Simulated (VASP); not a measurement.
# Si (P-1) in VASP: further runs, part 2 of 2

VASP 6.6.1. Earlier steps stand in the parts before.

## 4. Single point, PBE

INCAR reads:

```
SYSTEM = Si
ALGO = Normal
EDIFF = 1E-6
ENCUT = 520
GGA = PE
ISIF = 2
ISMEAR = 0
LASPH = .True.
LCHARG = .True.
LELF = .True.
LREAL = .False.
LVHAR = .True.
LWAVE = .False.
NBANDS = 36
NELM = 80
PREC = Accurate
SIGMA = 0.05
```

KPOINTS reads:

```
k-points
0
Gamma
  5 7 3
  0 0 0
```

POSCAR reads:

```
Si
1.0
    5.4695214896      0.0000000000      0.0000000000
    0.0000000000      2.7347607448     -2.7347607448
    2.0510705586      8.8879724207      7.5205920483
Si
12
Direct
    0.4062562500     -0.0624958333      0.2499833333
   -0.1562437500      0.3958375000      0.4166500000
    0.2812562500     -0.1458291667      0.5833166667
   -0.2812437500      0.3125041667      0.7499833333
    0.1562562500     -0.2291625000      0.9166500000
   -0.0312437500      0.4791708333      0.0833166667
    0.5937562500     -0.1041625000      0.4166500000
    0.0312562500      0.3541708333      0.5833166667
    0.4687562500     -0.1874958333      0.7499833333
   -0.0937437500      0.2708375000      0.9166500000
    0.7187562500     -0.0208291667      0.0833166667
    0.1562562500      0.4375041667      0.2499833333
```

Potentials or basis: VASP PAW PBE potentials, release 64 (Si).

The run is started by

```console
$ cat potpaw_PBE.64/Si/POTCAR > POTCAR
$ mpirun -np 1 vasp_std > vasp.out
```

OUTCAR:

```text
SYSTEM = Si
   EDIFF = 1E-6
   ENCUT = 520
   GGA = PE
   ISIF = 2
   ISMEAR = 0
   LASPH = .True.
   LREAL = .False.
   NELM = 80
   PREC = Accurate

 ion  position               nearest neighbor table
   1  0.406  0.938  0.250-  11 2.37  12 2.37  12 2.37   7 2.37
   2  0.844  0.396  0.417-   7 2.37   7 2.37  12 2.37   8 2.37
   3  0.281  0.854  0.583-   9 2.37   8 2.37   8 2.37   7 2.37
   4  0.719  0.313  0.750-   8 2.37   9 2.37   9 2.37  10 2.37
   5  0.156  0.771  0.917-   6 2.27  10 2.37  10 2.37   9 2.37  11 2.98
   6  0.969  0.479  0.083-  10 2.27   5 2.27  12 2.37  11 2.37  11 2.37
   7  0.594  0.896  0.417-   2 2.37   2 2.37   3 2.37   1 2.37
   8  0.031  0.354  0.583-   4 2.37   3 2.37   3 2.37   2 2.37
   9  0.469  0.813  0.750-   3 2.37   4 2.37   4 2.37   5 2.37
  10  0.906  0.271  0.917-   6 2.27  11 2.27   5 2.37   5 2.37   4 2.37
  11  0.719  0.979  0.083-  10 2.27   1 2.37   6 2.37   6 2.37   5 2.98
  12  0.156  0.438  0.250-   6 2.37   1 2.37   1 2.37   2 2.37

  LATTYP: Found a triclinic cell.
 ALAT       =     3.8675357351
 B/A-ratio  =     2.4494897428
 C/A-ratio  =     3.2161700826
 COS(alpha) =     0.0317340408
 COS(beta)  =     0.2331966223
 COS(gamma) =     0.8164965809

  Lattice vectors:

 A1 = (   0.0000000000,  -2.7347607448,   2.7347607448)
 A2 = (   5.4695214896,  -5.4695214896,   5.4695214896)
 A3 = (  -3.4184509310,   6.1532116759,  10.2553527931)

Analysis of symmetry for initial positions (statically):
=====================================================================
 Subroutine PRICEL returns:
 Original cell was already a primitive cell.

 Routine SETGRP: Setting up the symmetry group for a
 triclinic supercell.

 Subroutine GETGRP returns: Found  2 space group operations
 (whereof  1 operations were pure point group operations)
 out of a pool of  2 trial point group operations.

The static configuration has the point symmetry C_1 .
 The point group associated with its full space group is S_2 .

Analysis of symmetry for dynamics (positions and initial velocities):
=====================================================================
 Subroutine PRICEL returns:
 Original cell was already a primitive cell.

 Routine SETGRP: Setting up the symmetry group for a
 triclinic supercell.

 Subroutine GETGRP returns: Found  2 space group operations
 (whereof  1 operations were pure point group operations)
 out of a pool of  2 trial point group operations.

The dynamic configuration has the point symmetry C_1 .
 The point group associated with its full space group is S_2 .

 Subroutine INISYM returns: Found  2 space group operations
 (whereof  1 operations are pure point group operations),
 and found     1 'primitive' translations

----------------------------------------------------------------------------------------

                                     Primitive cell

  volume of cell :     245.4366

  direct lattice vectors                    reciprocal lattice vectors
     5.469521490  0.000000000  0.000000000     0.182831350 -0.022853919 -0.022853919
     0.000000000  2.734760745 -2.734760745     0.000000000  0.167595405 -0.198067296
     2.051070559  8.887972421  7.520592048     0.000000000  0.060943783  0.060943783

  length of vectors
[... 63 lines left out ...]
  0.200000  0.142857  0.000000      2.000000
  0.400000  0.142857 -0.000000      2.000000
[... 16 lines left out ...]
 -0.200000  0.000000  0.333333      2.000000
  0.000000  0.142857  0.333333      2.000000
 [... further k-points ...]
   k-points           NKPTS =     53   k-points in BZ     NKDIM =     53   number of bands    NBANDS=     36
   number of dos      NEDOS =    301   number of ions     NIONS =     12
   total plane-waves  NPLWV = 113400
   dimension x,y,z NGX =    42 NGY =   30 NGZ =   90
   dimension x,y,z NGXF=    84 NGYF=   60 NGZF=  180
   ions per type =              12
   NGX,Y,Z   is equivalent  to a cutoff of  12.77, 12.90, 12.66 a.u.
   NGXF,Y,Z  is equivalent  to a cutoff of  25.53, 25.79, 25.31 a.u.
 SYSTEM =  Si
   PREC   = accura    normal or accurate (medium, high low for compatibility)
   ISTART =      0    job   : 0-new  1-cont  2-samecut
   ICHARG =      2    charge: 1-file 2-atom 10-const
   ISPIN  =      1    spin polarized calculation?
   LNONCOLLINEAR =      F non collinear calculations
   LSORBIT =      F    spin-orbit coupling
   LASPH  =      T    aspherical Exc in radial PAW
   ENCUT  =  520.0 eV  38.22 Ry    6.18 a.u.  10.17  7.19 21.98*2*pi/ulx,y,z
   NELM   =     80;   NELMIN=  2; NELMDL= -5     # of ELM steps
   EDIFF  = 0.1E-05   stopping-criterion for ELM
   LREAL  =      F    real-space projection
[... 7 lines left out ...]
   TEBEG  =    0.0;   TEEND  =   0.0 temperature during run
   PSTRESS=    0.0 pullay stress
   NELECT =      48.0000    total number of electrons
   NUPDOWN=      -1.0000    fix difference up-down
   EMIN   =  10.00;   EMAX   =-10.00  energy-range for DOS
   EFERMI =   0.00;   METHOD = LEGACY
   ISMEAR =     0;   SIGMA  =   0.05  broadening in eV -4-tet -1-fermi 0-gaus
   EFERMI_NEDOS =   21; number of points for ismear=-14 and -15
   IALGO  =     38    algorithm
   IMIX   =      4    mixing-type and parameters
     AMIX     =   0.40;   BMIX     =  1.00
     AMIX_MAG =   1.60;   BMIX_MAG =  1.00
  volume/ion in A,a.u.               =      20.45       138.02
  Fermi-wavevector in a.u.,A,eV,Ry     =   0.950259  1.795730 12.285964  0.902993
  Thomas-Fermi vector in A             =   2.078619
   LORBIT       =      0    0 simple, 1 ext, 2 COOP (PROOUT), +10 PAW based schemes
   GGA     = PE    functional components
   LHFCALC =     F    Hartree Fock is set to
   AEXX    =    0.0000 exact exchange contribution
   IVDW    =     0    specifies the selected vdW correction
   LEPSILON=     F    determine dielectric tensor
   LRPA    =     F    only Hartree local field effects (RPA)
 non-spin polarized calculation
 Gauss-broadening in eV      SIGMA  =   0.05
  energy-cutoff  :      520.00
  volume of cell :      245.44
 maximum number of plane-waves:      6641
 NGX is ok and might be reduce to    42
   NGX = 21   NGY = 15   NGZ = 43

 number of electron      47.9999998 magnetization

 Free energy of the ion-electron system (eV)
  ---------------------------------------------------
  ext. energy  EPLUGINS =         0.00000000
  ---------------------------------------------------
  free energy    TOTEN  =       -62.52244010 eV

  energy without entropy =      -62.52092345  energy(sigma->0) =      -62.52168178

 E-fermi :   5.9307     XC(G=0):  -9.2956

 val. band max:        5.9188212714   @ k =   0.0000   0.4286   0.0000
 cond. band min:       5.9515213889   @ k =   0.2000   0.4286   0.3333
 fundamental gap:      0.0327001174
 Fermi energy:         5.9306839127

 k-point     1 :       0.0000    0.0000    0.0000
  band No.  band energies     occupation
      1      -7.0404      2.00000
      2      -5.7953      2.00000
      3      -5.2884      2.00000
      4      -3.5109      2.00000
      5      -2.9219      2.00000
      6      -2.0530      2.00000
[... 925 lines left out ...]
     35       9.5066      0.00000
     36       9.6582      0.00000

 [... further k-points ...]

------------------------ aborting loop because EDIFF is reached ----------------------------------------

  FORCE on cell =-STRESS in cart. coord.  units (eV):
  Direction    XX          YY          ZZ          XY          YZ          ZX
  --------------------------------------------------------------------------------------
  -------------------------------------------------------------------------------------
  Total        3.1021114      7.1734655      0.2473745      1.8079616      2.9161916      1.0040441
  in kB       20.2501719     46.8274316      1.6148282     11.8021339     19.0365119      6.5542667
  external PRESSURE =      22.8974772 kB  Pullay stress =       0.0000000 kB

 VOLUME and BASIS-vectors are now :
 -----------------------------------------------------------------------------
  energy-cutoff  :      520.00
  volume of cell :      245.44
      direct lattice vectors                 reciprocal lattice vectors
     5.469521490  0.000000000  0.000000000     0.182831350 -0.022853919 -0.022853919
     0.000000000  2.734760745 -2.734760745     0.000000000  0.167595405 -0.198067296
     2.051070559  8.887972421  7.520592048     0.000000000  0.060943783  0.060943783

 POSITION                                       TOTAL-FORCE (eV/Angst)
 -----------------------------------------------------------------------------------
      2.73476      4.78569     -0.68383        -0.254108      0.237305     -0.252227
      5.46952      4.78569      2.05093         0.025584      0.013278     -0.025939
      2.73476      7.52046      2.05093        -0.158318      0.041546      0.031297
      5.46952      7.52046      4.78569        -0.146425     -0.004114     -0.001512
      2.73476     10.25522      4.78569         0.415341     -0.134494     -0.911190
      5.46952      2.05093     -0.68383         1.239317      3.150360      1.502541
      4.10214      6.15307      0.68355         0.158318     -0.041546     -0.031297
      1.36738      6.15307      3.41831        -0.025584     -0.013278      0.025939
      4.10214      8.88784      3.41831         0.254108     -0.237305      0.252227
      6.83690      8.88784      6.15307        -1.239317     -3.150360     -1.502541
      4.10214      3.41831     -2.05121        -0.415341      0.134494      0.911190
      1.36738      3.41831      0.68355         0.146425      0.004114      0.001512
 -----------------------------------------------------------------------------------
    total drift:                                0.000000      0.000000      0.000000

  FREE ENERGIE OF THE ION-ELECTRON SYSTEM (eV)
  ---------------------------------------------------
  free  energy   TOTEN  =       -62.5224401038 eV

  energy  without entropy=      -62.5209234473  energy(sigma->0) =      -62.52168178
```

Run time: 9.9 min. Hardware: 1 thread of Intel Xeon 8259CL, shared host; peak memory 0.51 GiB.

Results:

| Property | Result |
| --- | --- |
| Free energy | -62.5224 eV |
| Pressure | 2.3 GPa |
| Largest force | 3.704 eV/Å |
| Band gap on the k mesh | zero (bands 24 and 25 overlap by 0.11 eV) |

Forces on the atoms (eV/Å):
```
Si  -0.254  0.237 -0.252
Si   0.026  0.013 -0.026
Si  -0.158  0.042  0.031
Si  -0.146 -0.004 -0.002
Si   0.415 -0.134 -0.911
Si   1.239  3.150  1.503
Si   0.158 -0.042 -0.031
Si  -0.026 -0.013  0.026
Si   0.254 -0.237  0.252
Si  -1.239 -3.150 -1.503
Si  -0.415  0.134  0.911
Si   0.146  0.004  0.002
```

Caveat: semilocal functionals underestimate gaps, so a narrow gap can read as zero; forces of over 1 eV/Å act on the atoms, so gaps and moduli don't describe the material at rest.

## 5. Overview

```tsv
cell	gap on the mesh (eV)	pressure (GPa)	largest force (eV/Å)
a = 5.470, b = 3.868, c = 11.773 Å, angles 82.9, 83.3, 90.0°, 12 atoms	none	0.5	2.13
a = 5.470, b = 3.868, c = 11.693 Å, angles 87.6, 83.3, 90.0°, 12 atoms	none	2.3	6.37
a = 5.470, b = 3.868, c = 11.822 Å, angles 85.3, 80.0, 90.0°, 12 atoms	none	2.3	3.70
```

Alike in all rows: task single point; level PBE; potentials or basis VASP PAW PBE potentials, release 64 (Si); no spin polarisation; k mesh 5 × 7 × 3; cutoff (eV) 520; smearing gaussian 0.05 eV.

Caveats: forces of over 1 eV/Å act on the atoms, so gaps and moduli don't describe the material at rest; semilocal functionals underestimate gaps, so a narrow gap can read as zero (at least some runs).

Absolute energies hang on the potentials; compare differences alone.
